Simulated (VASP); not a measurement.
# CoSn (P6/mmm) in VASP: single point with PBE+D3(BJ)

Aim: the single point of CoSn with PBE+D3(BJ).

Program: VASP 6.6.1. These are calculated values, not measurements. Logs are shortened: lines on timing, memory, paths and dates and some standing lists are left out, and cuts for length are marked.

**1. The cell of the first run**

Symmetry: P6/mmm, No. 191, hexagonal system. Conventional cell: a = 5.241 Å, b = 5.241 Å, c = 4.186 Å, α = 90.00°, β = 90.00°, γ = 120.00°. Co (site symmetry mmm) has 6 Sn at 2.58 to 2.62 Å and 4 Co at 2.62 Å within 3.4 Å. Within 3.4 Å of Sn (site symmetry -6m2) lie 6 Co at 2.58 Å and 3 Sn at 3.03 Å. Within 3.5 Å of Sn (site symmetry 6/mmm) lie 6 Co at 2.62 Å.

**2. Single point, PBE+D3(BJ)**

INCAR reads:

```
PREC     = Accurate       # precision mode
ENCUT    = 520            # plane-wave cutoff, eV
EDIFF    = 1E-6           # SCF threshold, eV
ISMEAR   = 0              # smearing method
SIGMA    = 0.1            # smearing width, eV
LREAL    = False          # projectors in reciprocal space
LASPH    = True           # aspherical terms in the spheres
NELM     = 100            # most SCF steps
ALGO     = Fast           # electronic algorithm
ISIF     = 2              # what is computed and relaxed
LWAVE    = False          # write WAVECAR
LCHARG   = False          # write CHGCAR
GGA      = PE             # functional
IVDW     = 12             # dispersion correction
NBANDS   = 44             # bands
```

KPOINTS reads:

```
Automatic mesh
0
Gamma
  12 12 8
```

POSCAR reads:

```
CoSn
1.0
    5.2407009794      0.0000000000      0.0000000000
   -2.6203504897      4.5385801818      0.0000000000
    0.0000000000      0.0000000000      4.1859873954
Co Sn
3 3
Direct
    0.0000000000      0.5000000000      0.0000000000
    0.5000000000      0.5000000000      0.0000000000
    0.5000000000      0.0000000000      0.0000000000
    0.6666666667      0.3333333333      0.5000000000
    0.3333333333      0.6666666667      0.5000000000
    0.0000000000      0.0000000000      0.0000000000
```

Potentials or basis: VASP PAW PBE potentials, release 64 (Co, Sn_d).

On the command line:

```
$ cat potpaw_PBE.64/Co/POTCAR potpaw_PBE.64/Sn_d/POTCAR > POTCAR
$ mpirun -np 1 vasp_std > vasp.out
```

OUTCAR:

```text
PREC = Accurate
   ENCUT = 520
   EDIFF = 1E-6
   ISMEAR = 0
   LREAL = False
   LASPH = True
   NELM = 100
   ISIF = 2
   GGA = PE
   IVDW = 12
 IVDW          = 12

 ion  position               nearest neighbor table
   1  0.000  0.500  0.000-   4 2.58   5 2.58   4 2.58   5 2.58   2 2.62   2 2.62   6 2.62   6 2.62
                             3 2.62   3 2.62
   2  0.500  0.500  0.000-   4 2.58   5 2.58   4 2.58   5 2.58   1 2.62   1 2.62   6 2.62   3 2.62
                             3 2.62   6 2.62
   3  0.500  0.000  0.000-   4 2.58   5 2.58   4 2.58   5 2.58   6 2.62   6 2.62   1 2.62   2 2.62
                             2 2.62   1 2.62
   4  0.667  0.333  0.500-   1 2.58   1 2.58   3 2.58   3 2.58   2 2.58   2 2.58   5 3.03   5 3.03
                             5 3.03   6 3.68   6 3.68   6 3.68   6 3.68   6 3.68   6 3.68
   5  0.333  0.667  0.500-   1 2.58   1 2.58   3 2.58   3 2.58   2 2.58   2 2.58   4 3.03   4 3.03
                             4 3.03   6 3.68   6 3.68   6 3.68   6 3.68   6 3.68   6 3.68
   6  0.000  0.000  0.000-   3 2.62   3 2.62   1 2.62   1 2.62   2 2.62   2 2.62   5 3.68   4 3.68
                             5 3.68   4 3.68   4 3.68   5 3.68   5 3.68   4 3.68   5 3.68   5 3.68

  LATTYP: Found a hexagonal cell.
 ALAT       =     5.2407009794
 C/A-ratio  =     0.7987457044

  Lattice vectors:

 A1 = (   5.2407009794,   0.0000000000,   0.0000000000)
 A2 = (  -2.6203504897,   4.5385801818,   0.0000000000)
 A3 = (   0.0000000000,   0.0000000000,   4.1859873954)

Analysis of symmetry for initial positions (statically):
=====================================================================
 Subroutine PRICEL returns:
 Original cell was already a primitive cell.

 Routine SETGRP: Setting up the symmetry group for a
 hexagonal supercell.

 Subroutine GETGRP returns: Found 24 space group operations
 (whereof 24 operations were pure point group operations)
 out of a pool of 24 trial point group operations.

The static configuration has the point symmetry D_6h.

Analysis of symmetry for dynamics (positions and initial velocities):
=====================================================================
 Subroutine PRICEL returns:
 Original cell was already a primitive cell.

 Routine SETGRP: Setting up the symmetry group for a
 hexagonal supercell.

 Subroutine GETGRP returns: Found 24 space group operations
 (whereof 24 operations were pure point group operations)
 out of a pool of 24 trial point group operations.

The dynamic configuration has the point symmetry D_6h.

 Subroutine INISYM returns: Found 24 space group operations
 (whereof 24 operations are pure point group operations),
 and found     1 'primitive' translations

----------------------------------------------------------------------------------------

                                     Primitive cell

  volume of cell :      99.5651

  direct lattice vectors                    reciprocal lattice vectors
     5.240700979  0.000000000  0.000000000     0.190814169  0.110166612  0.000000000
    -2.620350490  4.538580182  0.000000000     0.000000000  0.220333223  0.000000000
     0.000000000  0.000000000  4.185987395     0.000000000  0.000000000  0.238892263

  length of vectors
     5.240700979  5.240700979  4.185987395     0.220333223  0.220333223  0.238892263

  position of ions in fractional coordinates (direct lattice)
     0.000000000  0.500000000  0.000000000
     0.500000000  0.500000000  0.000000000
     0.500000000  0.000000000  0.000000000
     0.666666667  0.333333333  0.500000000
     0.333333333  0.666666667  0.500000000
     0.000000000  0.000000000  0.000000000

  ion indices of the primitive-cell ions
   primitive index   ion index
                 1           1
                 2           2
                 3           3
                 4           4
                 5           5
                 6           6

----------------------------------------------------------------------------------------

 KPOINTS: Automatic mesh

Automatic generation of k-mesh.
 Grid dimensions read from file:
 generate k-points for:   12   12    8

 Generating k-lattice:

  Cartesian coordinates                     Fractional coordinates (reciprocal lattice)
     0.015901181  0.009180551  0.000000000     0.083333333  0.000000000  0.000000000
     0.000000000  0.018361102  0.000000000     0.000000000  0.083333333  0.000000000
     0.000000000  0.000000000  0.029861533     0.000000000  0.000000000  0.125000000

  Length of vectors
     0.018361102  0.018361102  0.029861533

  Shift w.r.t. Gamma in fractional coordinates (k-lattice)
     0.000000000  0.000000000  0.000000000

 Subroutine IBZKPT returns following result:
 ===========================================

 Found     95 irreducible k-points:

 Following reciprocal coordinates:
            Coordinates               Weight
  0.000000  0.000000  0.000000      1.000000
  0.083333  0.000000  0.000000      6.000000
  0.166667  0.000000  0.000000      6.000000
  0.250000  0.000000  0.000000      6.000000
  0.333333  0.000000  0.000000      6.000000
  0.416667  0.000000  0.000000      6.000000
[... 16 lines left out ...]
  0.250000  0.000000  0.125000     12.000000
  0.333333  0.000000  0.125000     12.000000
 [... further k-points ...]
   k-points           NKPTS =     95   k-points in BZ     NKDIM =     95   number of bands    NBANDS=     44
   number of dos      NEDOS =    301   number of ions     NIONS =      6
   total plane-waves  NPLWV =  51200
   dimension x,y,z NGX =    40 NGY =   40 NGZ =   32
   dimension x,y,z NGXF=    80 NGYF=   80 NGZF=   64
   ions per type =               3   3
   NGX,Y,Z   is equivalent  to a cutoff of  12.69, 12.69, 12.71 a.u.
   NGXF,Y,Z  is equivalent  to a cutoff of  25.38, 25.38, 25.42 a.u.
 SYSTEM =  unknown system
   PREC   = accura    normal or accurate (medium, high low for compatibility)
   ISTART =      0    job   : 0-new  1-cont  2-samecut
   ICHARG =      2    charge: 1-file 2-atom 10-const
   ISPIN  =      1    spin polarized calculation?
   LNONCOLLINEAR =      F non collinear calculations
   LSORBIT =      F    spin-orbit coupling
   LASPH  =      T    aspherical Exc in radial PAW
   ENCUT  =  520.0 eV  38.22 Ry    6.18 a.u.   9.74  9.74  7.78*2*pi/ulx,y,z
   NELM   =    100;   NELMIN=  2; NELMDL= -5     # of ELM steps
   EDIFF  = 0.1E-05   stopping-criterion for ELM
   LREAL  =      F    real-space projection
   EDIFFG = 0.1E-04   stopping-criterion for IOM
   NSW    =      0    number of steps for IOM
   IBRION =     -1    ionic relax: 0-MD 1-quasi-New 2-CG
   NFREE  =      0    steps in history (QN), initial steepest desc. (CG)
   ISIF   =      2    stress and relaxation
   ISYM   =      2    0-nonsym 1-usesym 2-fastsym
   POTIM  = 0.5000    time-step for ionic-motion
   TEBEG  =    0.0;   TEEND  =   0.0 temperature during run
   PSTRESS=    0.0 pullay stress
   NELECT =      69.0000    total number of electrons
   NUPDOWN=      -1.0000    fix difference up-down
   EMIN   =  10.00;   EMAX   =-10.00  energy-range for DOS
   EFERMI =   0.00;   METHOD = LEGACY
   ISMEAR =     0;   SIGMA  =   0.10  broadening in eV -4-tet -1-fermi 0-gaus
   EFERMI_NEDOS =   21; number of points for ismear=-14 and -15
   IALGO  =     68    algorithm
   IMIX   =      4    mixing-type and parameters
     AMIX     =   0.40;   BMIX     =  1.00
     AMIX_MAG =   1.60;   BMIX_MAG =  1.00
  volume/ion in A,a.u.               =      16.59       111.98
  Fermi-wavevector in a.u.,A,eV,Ry     =   1.448734  2.737711 28.556332  2.098831
  Thomas-Fermi vector in A             =   2.566541
   LORBIT       =      0    0 simple, 1 ext, 2 COOP (PROOUT), +10 PAW based schemes
   GGA     = PE    functional components
   LHFCALC =     F    Hartree Fock is set to
   AEXX    =    0.0000 exact exchange contribution
   IVDW    =    12    specifies the selected vdW correction
   LEPSILON=     F    determine dielectric tensor
   LRPA    =     F    only Hartree local field effects (RPA)
 non-spin polarized calculation
 RMM-DIIS sequential band-by-band and
 Gauss-broadening in eV      SIGMA  =   0.10
  energy-cutoff  :      520.00
  volume of cell :       99.57
 maximum number of plane-waves:      2699
 NGX is ok and might be reduce to    40
   NGX = 19   NGY = 19   NGZ = 15

 number of electron      69.0000004 magnetization

 Free energy of the ion-electron system (eV)
  ---------------------------------------------------
  ext. energy  EPLUGINS =         0.00000000
  ---------------------------------------------------
  free energy    TOTEN  =       -33.21822138 eV

  energy without entropy =      -33.20640100  energy(sigma->0) =      -33.21231119

 E-fermi :  10.1828     XC(G=0): -11.8716

 val. band max:       10.1696631964   @ k =   0.3333   0.0000   0.1250
 cond. band min:      10.2124763028   @ k =   0.2500   0.0000   0.0000
 fundamental gap:      0.0428131065
 Fermi energy:        10.1828334048

 k-point     1 :       0.0000    0.0000    0.0000
  band No.  band energies     occupation
      1     -11.3289      2.00000
      2     -11.2136      2.00000
      3     -11.2136      2.00000
      4     -11.1987      2.00000
      5     -11.1987      2.00000
      6     -11.1057      2.00000
[... 36 lines left out ...]
     43      16.2891      0.00000
     44      16.8628      0.00000

 k-point     2 :       0.0833    0.0000    0.0000
  band No.  band energies     occupation
      1     -11.3282      2.00000
      2     -11.2144      2.00000
      3     -11.2137      2.00000
      4     -11.2051      2.00000
      5     -11.2023      2.00000
      6     -11.1131      2.00000
[... 36 lines left out ...]
     43      16.1214      0.00000
     44      16.1571      0.00000

 k-point     3 :       0.1667    0.0000    0.0000
  band No.  band energies     occupation
      1     -11.3265      2.00000
      2     -11.2202      2.00000
      3     -11.2165      2.00000
      4     -11.2137      2.00000
      5     -11.2123      2.00000
      6     -11.1223      2.00000
[... 36 lines left out ...]
     43      15.3732      0.00000
     44      15.9512      0.00000

 k-point     4 :       0.2500    0.0000    0.0000
  band No.  band energies     occupation
      1     -11.3243      2.00000
      2     -11.2371      2.00000
      3     -11.2256      2.00000
      4     -11.2192      2.00000
      5     -11.2125      2.00000
      6     -11.1269      2.00000
[... 882 lines left out ...]
     43      15.1947      0.00000
     44      16.5628      0.00000

 k-point    23 :       0.2500    0.0000    0.1250
  band No.  band energies     occupation
      1     -11.3218      2.00000
      2     -11.2418      2.00000
      3     -11.2312      2.00000
      4     -11.2135      2.00000
      5     -11.2069      2.00000
      6     -11.1243      2.00000
[... 36 lines left out ...]
     43      15.0759      0.00000
     44      16.9636      0.00000

 k-point    24 :       0.3333    0.0000    0.1250
  band No.  band energies     occupation
      1     -11.3199      2.00000
      2     -11.2550      2.00000
      3     -11.2403      2.00000
      4     -11.2167      2.00000
      5     -11.2079      2.00000
      6     -11.1262      2.00000
[... 36 lines left out ...]
     43      15.1113      0.00000
     44      16.7839      0.00000

 [... further k-points ...]

------------------------ aborting loop because EDIFF is reached ----------------------------------------

 Edisp (eV)   -2.60635

 E8    (eV) :    -1.2109

  FORCE on cell =-STRESS in cart. coord.  units (eV):
  Direction    XX          YY          ZZ          XY          YZ          ZX
  --------------------------------------------------------------------------------------
  -------------------------------------------------------------------------------------
  Total      -0.06613    -0.06613    -0.12375     0.00000     0.00000    -0.00000
  in kB      -1.06412    -1.06412    -1.99128     0.00000     0.00000    -0.00000
  external pressure =       -1.37 kB  Pullay stress =        0.00 kB

 VOLUME and BASIS-vectors are now :
 -----------------------------------------------------------------------------
  energy-cutoff  :      520.00
  volume of cell :       99.57
      direct lattice vectors                 reciprocal lattice vectors
     5.240700979  0.000000000  0.000000000     0.190814169  0.110166612  0.000000000
    -2.620350490  4.538580182  0.000000000     0.000000000  0.220333223  0.000000000
     0.000000000  0.000000000  4.185987395     0.000000000  0.000000000  0.238892263

 POSITION                                       TOTAL-FORCE (eV/Angst)
 -----------------------------------------------------------------------------------
     -1.31018      2.26929      0.00000         0.000000      0.000000      0.000000
      1.31018      2.26929      0.00000         0.000000      0.000000      0.000000
      2.62035      0.00000      0.00000         0.000000      0.000000      0.000000
      2.62035      1.51286      2.09299        -0.000000      0.000000      0.000000
     -0.00000      3.02572      2.09299         0.000000     -0.000000     -0.000000
      0.00000      0.00000      0.00000         0.000000      0.000000      0.000000
 -----------------------------------------------------------------------------------
    total drift:                               -0.000000      0.000000     -0.000000

  FREE ENERGIE OF THE ION-ELECTRON SYSTEM (eV)
  ---------------------------------------------------
  free  energy   TOTEN  =       -35.8245684358 eV

  energy  without entropy=      -35.8127480559  energy(sigma->0) =      -35.81865825
```

It took 4.2 min on 1 thread of Intel Xeon 6975P-C (Granite Rapids), shared host; peak memory 0.45 GiB.

What came out:

```
Free energy                : -35.8246 eV
Pressure                   : -0.1 GPa
Band gap on the k mesh     : zero (an odd number of electrons rules out a gap without spin polarisation)
Dispersion energy per atom : -0.434 eV
```

Caveat: spin-orbit coupling is left out, which moves the levels of the heavy elements; the run has no spin polarisation. Spin polarisation is off, so any magnetic state and its effect on volume and gap are missing.
